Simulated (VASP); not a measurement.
# InAs: single point with PBE

System: InAs, a slab with vacuum.

```
CELL_PARAMETERS angstrom
8.74940 0.00000 0.00000
-4.37470 7.57720 0.00000
0.00000 0.00000 24.75821
ATOMIC_POSITIONS crystal
As 0.50000 0.00000 0.32313
As 0.50000 0.50000 0.32313
As 0.00000 0.00000 0.32313
As 0.00000 0.50000 0.32313
As 0.66882 0.83437 0.47290
As 0.66644 0.33288 0.47956
As 0.16555 0.83435 0.47289
As 0.16562 0.33125 0.47292
In 0.16667 0.83333 0.35919
In 0.16667 0.33333 0.35919
In 0.66667 0.83333 0.35919
In 0.66667 0.33333 0.35919
In 0.33340 0.66680 0.49860
In 0.32997 0.16500 0.50702
In 0.83474 0.66946 0.50687
In 0.83504 0.16502 0.50702
```

```json
{
 "Program": "VASP 6.6.1",
 "Task": "single point",
 "Functional": "PBE",
 "Potentials or basis": "VASP PAW PBE potentials, release 64 (As, In_d)",
 "Cutoff": "400 eV",
 "k mesh": "3 × 3 × 1",
 "Occupations": "gaussian, width 0.1 eV",
 "Spin": "no spin polarisation"
}
```

| Item | Value |
| --- | --- |
| Largest force | 0.517 eV/Å |
| Band gap on the k mesh | zero (filled and empty bands touch) |

Forces on the atoms (eV/Å):
```
As   0.000 -0.004  0.369
As  -0.003  0.002  0.369
As   0.000  0.000  0.321
As   0.003  0.002  0.369
As   0.075  0.041  0.372
As   0.000  0.005  0.072
As  -0.075  0.042  0.372
As   0.000 -0.079  0.369
In  -0.043  0.026 -0.515
In   0.000 -0.051 -0.513
In   0.043  0.026 -0.514
In   0.000 -0.001 -0.232
In   0.000 -0.004 -0.094
In   0.078  0.042 -0.249
In   0.000 -0.088 -0.250
In  -0.078  0.042 -0.249
```

Levels at points of the mesh, in eV from the Fermi level:
```
           k point  band 68  band 69  band 70  band 71  band 72  band 73  band 74  band 75  band 76  band 77
(0.00, 0.00, 0.00)    -1.01    -1.01    -0.96    -0.07    -0.01    -0.01     0.32     0.32     0.47     0.84
```

Run time: 35 min on 1 thread of Oxide Virtual Turin-like Processor, with other jobs on the host, peak memory 1.1 GiB.

Caveat: spin-orbit coupling is left out, which moves the levels of the heavy elements.
